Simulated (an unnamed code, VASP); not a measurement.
# One calculation of CuCl, two programs

```
CELL_PARAMETERS angstrom
0.00000 2.65525 2.65525
2.65525 0.00000 2.65525
2.65525 2.65525 0.00000
ATOMIC_POSITIONS crystal
Cu 0.00000 0.00000 0.00000
Cl 0.75000 0.75000 0.75000
```

Change from the starting cell: volume scaled by 0.9405, PAW files.

Alike in both runs: task electric field gradients; functional PBE; k mesh 13 × 13 × 13; occupations fermi-dirac, width 0.05 eV; no spin polarisation.

|  | VASP | unnamed code |
| --- | --- | --- |
| version | VASP 6.6.1 | unnamed code |
| potentials or method | VASP PAW PBE potentials, release 64 (Cu, Cl) | PAW with the unnamed code's default frozen-core files, scalar-relativistic |
| plane-wave cutoff (eV) | 520 | 420 |
| valence electrons in the cell | 18 | 26 |

|  | VASP | unnamed code | unnamed code less VASP |
| --- | --- | --- | --- |
| pressure (GPa) | 3.8 | 3.6 | -0.13 |

VASP's potentials hold 18 valence electrons a cell and the unnamed code's 26, so a difference there can come from the potentials and not from the codes.
